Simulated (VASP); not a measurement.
Here is a VASP 6.6.1 calculation.

POSCAR

```
InP
1.0
    0.0000000000      2.9432096627      2.9432096627
    2.9432096627      0.0000000000      2.9432096627
    2.9432096627      2.9432096627      0.0000000000
In P
1 1
Direct
    0.0000000000      0.0000000000      0.0000000000
    0.2500000000      0.2500000000      0.2500000000
```

Contents of INCAR.step1:

```
  PREC = Accurate
  ENCUT = 550
  ISMEAR = 0
  SIGMA = 0.02
  LREAL = False
  LASPH = True
  NELM = 120
  NBANDS = 16
  GGA = PE
  ALGO = Normal
  EDIFF = 1E-5
  LWAVE = True
  LCHARG = False
  GGA_COMPAT = False
```

The input INCAR.step2:

```
  PREC = Accurate
  ENCUT = 550
  EDIFF = 1E-6
  ISMEAR = 0
  SIGMA = 0.02
  LREAL = False
  LASPH = True
  NELM = 120
  ALGO = Normal
  ISIF = 2
  LWAVE = False
  LCHARG = True
  METAGGA = R2SCAN
  LMIXTAU = True
  LUSE_VDW = True
  IVDW_NL = 2
  BPARAM = 11.95
  CPARAM = 0.0093
  LELF = True
  LVHAR = True
  NBANDS = 16
  ISTART = 1
  GGA_COMPAT = False
```

KPOINTS

```
Automatic mesh
0
Gamma
  8 8 8
```

Potentials or basis: VASP PAW PBE potentials, release 64 (In_d, P).

Launch:

```sh
$ cat potpaw_PBE.64/In_d/POTCAR potpaw_PBE.64/P/POTCAR > POTCAR
$ cp INCAR.step1 INCAR
$ mpirun -np 1 vasp_std > vasp.out
$ cp INCAR.step2 INCAR
$ mpirun -np 1 vasp_std > vasp.out
```

Predict the band gap on the k mesh.

1.06 eV.

What does it give for the pressure?

-0.1 GPa.

Caveat: the PAW data sets were made with another functional, which shifts forces and pressure a little; spin-orbit coupling is left out, which moves the levels of the heavy elements.

The VASP run behind this (2 atoms in its input) took 2.9 min of wall time on one MPI rank of Intel Xeon 8481C. The host was shared, so the time is rough.
